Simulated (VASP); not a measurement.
# YbHg3B2 in VASP: single point with PBE

Aim: the single point of YbHg3B2 with PBE.

All numbers are computed with VASP 6.6.1; they aren't measurements. Logs are shortened: lines on timing, memory, paths and dates and some standing lists are left out, and cuts for length are marked.

### 1 The cell of the first run

The typed cell holds 6 atoms: a = 5.943 Å, b = 5.943 Å, c = 3.600 Å, α = 90.00°, β = 90.00°, γ = 120.00°.

### 2 Single point, PBE

Input file POSCAR:

```
YbHg3B2
1.0
    5.9430270000      0.0000000000      0.0000000000
   -2.9715140000      5.1468160000      0.0000000000
    0.0000000000      0.0000000000      3.6003900000
Hg Yb B
3 1 2
Direct
    0.5000000000      0.0000000000      0.5000000000
    0.5000000000      0.5000000000      0.5000000000
    0.0000000000      0.5000000000      0.5000000000
    0.0000000000      0.0000000000      0.0000000000
    0.3333000000      0.6667000000      0.0000000000
    0.6666000000      0.3333000000      0.0000000000
```

Input file INCAR.step1:

```
PREC = Accurate
ENCUT = 520
EDIFF = 1E-7
ISMEAR = -1
SIGMA = 0.1
LREAL = False
LASPH = True
NELM = 100
ALGO = Normal
ISIF = 2
LWAVE = False
LCHARG = True
LMAXMIX = 6
GGA = PE
NBANDS = 42
```

Input file KPOINTS.step1:

```
Automatic mesh
0
Gamma
  5 5 7
```

Input file INCAR.step2:

```
PREC = Accurate
ENCUT = 520
EDIFF = 1E-7
ISMEAR = -5
SIGMA = 0.1
LREAL = False
LASPH = True
NELM = 100
ALGO = Normal
ISIF = 2
LWAVE = False
LCHARG = False
LMAXMIX = 6
GGA = PE
LORBIT = 11
NEDOS = 2001
ICHARG = 11
```

Input file KPOINTS.step2:

```
Automatic mesh
0
Gamma
  8 8 11
```

Potentials or basis: VASP PAW PBE potentials, release 64 (Hg, Yb, B).

Command:

```bash
$ cat potpaw_PBE.64/Hg/POTCAR potpaw_PBE.64/Yb/POTCAR potpaw_PBE.64/B/POTCAR > POTCAR
$ cp INCAR.step1 INCAR
$ cp KPOINTS.step1 KPOINTS
$ mpirun -np 1 vasp_std > vasp.out
$ cp INCAR.step2 INCAR
$ cp KPOINTS.step2 KPOINTS
$ mpirun -np 1 vasp_std > vasp.out
```

OUTCAR:

```text
PREC = Accurate
   ENCUT = 520
   EDIFF = 1E-7
   ISMEAR = -5
   LREAL = False
   LASPH = True
   NELM = 100
   ISIF = 2
   GGA = PE
   LORBIT = 11
   ICHARG = 11

 ion  position               nearest neighbor table
   1  0.500  0.000  0.500-   5 2.49   5 2.49   6 2.49   6 2.49   3 2.97   3 2.97   2 2.97   2 2.97
                             4 3.47   4 3.47   4 3.47   4 3.47
   2  0.500  0.500  0.500-   6 2.49   6 2.49   5 2.49   5 2.49   3 2.97   3 2.97   1 2.97   1 2.97
                             4 3.47   4 3.47   4 3.47   4 3.47
   3  0.000  0.500  0.500-   5 2.49   5 2.49   6 2.49   6 2.49   2 2.97   2 2.97   1 2.97   1 2.97
                             4 3.47   4 3.47   4 3.47   4 3.47
   4  0.000  0.000  0.000-   1 3.47   1 3.47   1 3.47   1 3.47   2 3.47   2 3.47   2 3.47   2 3.47
                             3 3.47   3 3.47   3 3.47   3 3.47
   5  0.333  0.667  0.000-   3 2.49   3 2.49   1 2.49   1 2.49   2 2.49   2 2.49
   6  0.667  0.333  0.000-   2 2.49   2 2.49   1 2.49   1 2.49   3 2.49   3 2.49

  LATTYP: Found a hexagonal cell.
 ALAT       =     5.9430270000
 C/A-ratio  =     0.6058175405

  Lattice vectors:

 A1 = (   5.9430270000,   0.0000000000,   0.0000000000)
 A2 = (  -2.9715140000,   5.1468160000,   0.0000000000)
 A3 = (   0.0000000000,   0.0000000000,   3.6003900000)

Analysis of symmetry for initial positions (statically):
=====================================================================
 Subroutine PRICEL returns:
 Original cell was already a primitive cell.

 Routine SETGRP: Setting up the symmetry group for a
 hexagonal supercell.

 Subroutine GETGRP returns: Found  4 space group operations
 (whereof  4 operations were pure point group operations)
 out of a pool of 24 trial point group operations.

The static configuration has the point symmetry C_2v.

Analysis of symmetry for dynamics (positions and initial velocities):
=====================================================================
 Subroutine PRICEL returns:
 Original cell was already a primitive cell.

 Routine SETGRP: Setting up the symmetry group for a
 hexagonal supercell.

 Subroutine GETGRP returns: Found  4 space group operations
 (whereof  4 operations were pure point group operations)
 out of a pool of 24 trial point group operations.

The dynamic configuration has the point symmetry C_2v.

 Subroutine INISYM returns: Found  4 space group operations
 (whereof  4 operations are pure point group operations),
 and found     1 'primitive' translations

----------------------------------------------------------------------------------------

                                     Primitive cell

  volume of cell :     110.1275

  direct lattice vectors                    reciprocal lattice vectors
     5.943027000  0.000000000  0.000000000     0.168264421  0.097147457  0.000000000
    -2.971514000  5.146816000  0.000000000     0.000000000  0.194294881  0.000000000
     0.000000000  0.000000000  3.600390000     0.000000000  0.000000000  0.277747688

  length of vectors
     5.943027000  5.943030405  3.600390000     0.194294992  0.194294881  0.277747688

  position of ions in fractional coordinates (direct lattice)
     0.500000000  0.000000000  0.500000000
     0.500000000  0.500000000  0.500000000
     0.000000000  0.500000000  0.500000000
     0.000000000  0.000000000  0.000000000
     0.333300000  0.666700000  0.000000000
     0.666600000  0.333300000  0.000000000

  ion indices of the primitive-cell ions
   primitive index   ion index
                 1           1
                 2           2
                 3           3
                 4           4
                 5           5
                 6           6

----------------------------------------------------------------------------------------

 KPOINTS: Automatic mesh

Automatic generation of k-mesh.
 Grid dimensions read from file:
 generate k-points for:    8    8   11

 Generating k-lattice:

  Cartesian coordinates                     Fractional coordinates (reciprocal lattice)
     0.021033053  0.012143432  0.000000000     0.125000000  0.000000000  0.000000000
     0.000000000  0.024286860  0.000000000     0.000000000  0.125000000  0.000000000
     0.000000000  0.000000000  0.025249790     0.000000000  0.000000000  0.090909091

  Length of vectors
     0.024286874  0.024286860  0.025249790

  Shift w.r.t. Gamma in fractional coordinates (k-lattice)
     0.000000000  0.000000000  0.000000000

 TETIRR: Found   1740 inequivalent tetrahedra from     4224

 Subroutine IBZKPT returns following result:
 ===========================================

 Found    126 irreducible k-points:

 Following reciprocal coordinates:
            Coordinates               Weight
  0.000000  0.000000  0.000000      1.000000
  0.125000  0.000000  0.000000      4.000000
  0.000000  0.125000  0.000000      2.000000
  0.250000  0.000000  0.000000      4.000000
  0.000000  0.250000  0.000000      2.000000
  0.375000  0.000000  0.000000      4.000000
[... 16 lines left out ...]
  0.125000  0.000000  0.090909      8.000000
  0.000000  0.125000  0.090909      4.000000
 [... further k-points ...]
   k-points           NKPTS =    126   k-points in BZ     NKDIM =    126   number of bands    NBANDS=     39
   number of dos      NEDOS =   2001   number of ions     NIONS =      6
   total plane-waves  NPLWV =  64512
   dimension x,y,z NGX =    48 NGY =   48 NGZ =   28
   dimension x,y,z NGXF=    96 NGYF=   96 NGZF=   56
   ions per type =               3   1   2
   NGX,Y,Z   is equivalent  to a cutoff of  13.43, 13.43, 12.93 a.u.
   NGXF,Y,Z  is equivalent  to a cutoff of  26.85, 26.85, 25.86 a.u.
 SYSTEM =  unknown system
   PREC   = accura    normal or accurate (medium, high low for compatibility)
   ISTART =      0    job   : 0-new  1-cont  2-samecut
   ICHARG =     11    charge: 1-file 2-atom 10-const
   ISPIN  =      1    spin polarized calculation?
   LNONCOLLINEAR =      F non collinear calculations
   LSORBIT =      F    spin-orbit coupling
   LASPH  =      T    aspherical Exc in radial PAW
   ENCUT  =  520.0 eV  38.22 Ry    6.18 a.u.  11.05 11.05  6.69*2*pi/ulx,y,z
   NELM   =    100;   NELMIN=  2; NELMDL=  0     # of ELM steps
   EDIFF  = 0.1E-06   stopping-criterion for ELM
   LREAL  =      F    real-space projection
   EDIFFG = 0.1E-05   stopping-criterion for IOM
   NSW    =      0    number of steps for IOM
   IBRION =     -1    ionic relax: 0-MD 1-quasi-New 2-CG
   NFREE  =      0    steps in history (QN), initial steepest desc. (CG)
   ISIF   =      2    stress and relaxation
   ISYM   =      2    0-nonsym 1-usesym 2-fastsym
   POTIM  = 0.5000    time-step for ionic-motion
   TEBEG  =    0.0;   TEEND  =   0.0 temperature during run
   PSTRESS=    0.0 pullay stress
   NELECT =      66.0000    total number of electrons
   NUPDOWN=      -1.0000    fix difference up-down
   EMIN   =  10.00;   EMAX   =-10.00  energy-range for DOS
   EFERMI =   0.00;   METHOD = LEGACY
   ISMEAR =    -5;   SIGMA  =   0.10  broadening in eV -4-tet -1-fermi 0-gaus
   EFERMI_NEDOS =   21; number of points for ismear=-14 and -15
   IALGO  =     38    algorithm
   IMIX   =      4    mixing-type and parameters
     AMIX     =   0.40;   BMIX     =  1.00
     AMIX_MAG =   1.60;   BMIX_MAG =  1.00
  volume/ion in A,a.u.               =      18.35       123.86
  Fermi-wavevector in a.u.,A,eV,Ry     =   1.380249  2.608293 25.920295  1.905088
  Thomas-Fermi vector in A             =   2.505144
   LORBIT       =     11    0 simple, 1 ext, 2 COOP (PROOUT), +10 PAW based schemes
   GGA     = PE    functional components
   LHFCALC =     F    Hartree Fock is set to
   AEXX    =    0.0000 exact exchange contribution
   IVDW    =     0    specifies the selected vdW correction
   LEPSILON=     F    determine dielectric tensor
   LRPA    =     F    only Hartree local field effects (RPA)
 non-spin polarized calculation
 Fermi weights with tetrahedron method with Bloechl corrections
  energy-cutoff  :      520.00
  volume of cell :      110.13
 maximum number of plane-waves:      2993
 NGX is ok and might be reduce to    48

 number of electron      66.0000000 magnetization

 Free energy of the ion-electron system (eV)
  ---------------------------------------------------
  ext. energy  EPLUGINS =         0.00000000
  ---------------------------------------------------
  free energy    TOTEN  =       -12.79808087 eV

  energy without entropy =      -12.79808087  energy(sigma->0) =      -12.79808087

 E-fermi :   3.8869     XC(G=0): -11.1588

 val. band max:        3.9534097652   @ k =   0.0000   0.3750   0.0000
 cond. band min:       3.8166785068   @ k =   0.0000   0.0000   0.4545
 fundamental gap:     -0.1367312584
 Fermi energy:         3.8869174209

 k-point     1 :       0.0000    0.0000    0.0000
  band No.  band energies     occupation
      1     -47.9859      2.00000
      2     -20.3363      2.00000
      3     -20.3363      2.00000
      4     -20.2431      2.00000
      5      -7.6032      2.00000
      6      -5.0285      2.00000
[... 31 lines left out ...]
     38       7.8819      0.00000
     39       8.1522      0.00000

 k-point     2 :       0.1250    0.0000    0.0000
  band No.  band energies     occupation
      1     -47.9859      2.00000
      2     -20.3370      2.00000
      3     -20.3365      2.00000
      4     -20.2431      2.00000
      5      -7.5189      2.00000
      6      -4.9865      2.00000
[... 913 lines left out ...]
     38       7.6290      0.00000
     39       8.4715      0.00000

 k-point    24 :       0.0000    0.1250    0.0909
  band No.  band energies     occupation
      1     -47.9852      2.00000
      2     -20.3350      2.00000
      3     -20.3346      2.00000
      4     -20.2626      2.00000
      5      -7.4299      2.00000
      6      -5.2014      2.00000
[... 31 lines left out ...]
     38       7.6291      0.00000
     39       8.4688      0.00000

 [... further k-points ...]

------------------------ aborting loop because EDIFF is reached ----------------------------------------

  FORCE on cell =-STRESS in cart. coord.  units (eV):
  Direction    XX          YY          ZZ          XY          YZ          ZX
  --------------------------------------------------------------------------------------
  -------------------------------------------------------------------------------------
  Total      -20.6112027    -20.6090260    -21.2599521      0.0000020      0.0000000      0.0000000
  in kB     -299.8596457   -299.8279789   -309.2979008      0.0000291      0.0000000      0.0000000
  external PRESSURE =    -302.9951752 kB  Pullay stress =       0.0000000 kB

 VOLUME and BASIS-vectors are now :
 -----------------------------------------------------------------------------
  energy-cutoff  :      520.00
  volume of cell :      110.13
      direct lattice vectors                 reciprocal lattice vectors
     5.943027000  0.000000000  0.000000000     0.168264421  0.097147457  0.000000000
    -2.971514000  5.146816000  0.000000000     0.000000000  0.194294881  0.000000000
     0.000000000  0.000000000  3.600390000     0.000000000  0.000000000  0.277747688

 POSITION                                       TOTAL-FORCE (eV/Angst)
 -----------------------------------------------------------------------------------
      2.97151      0.00000      1.80019         0.000246      0.000000      0.000000
      1.48576      2.57341      1.80019        -0.000591      0.000483      0.000000
     -1.48576      2.57341      1.80019        -0.000591     -0.000483      0.000000
      0.00000      0.00000      0.00000         0.000011      0.000000      0.000000
     -0.00030      3.43138      0.00000         0.000462     -0.000690      0.000000
      2.97122      1.71543      0.00000         0.000462      0.000690      0.000000
 -----------------------------------------------------------------------------------
    total drift:                               -0.000024      0.000000     -0.000000

  FREE ENERGIE OF THE ION-ELECTRON SYSTEM (eV)
  ---------------------------------------------------
  free  energy   TOTEN  =       -12.7980808728 eV

  energy  without entropy=      -12.7980808728  energy(sigma->0) =      -12.79808087

 total charge

# of ion       s       p       d       f       tot
--------------------------------------------------
    1        0.792   0.539   9.263   0.000  10.593
    2        0.792   0.538   9.263   0.000  10.593
    3        0.792   0.538   9.263   0.000  10.593
    4        2.111   5.977   0.301  13.697  22.086
    5        0.719   0.806   0.000   0.000   1.525
    6        0.719   0.806   0.000   0.000   1.525
--------------------------------------------------
tot          5.925   9.204  28.089  13.697  56.914
```

It took 17 min on 1 thread of Intel Xeon 8481C, shared host; peak memory 0.64 GiB.

Results:

| Item | Value |
| --- | --- |
| Valence electrons inside the program's atomic spheres | Hg 10.59; Yb 22.09; B 1.52 |

Caveat: spin-orbit coupling is left out, which moves the levels of the heavy elements.
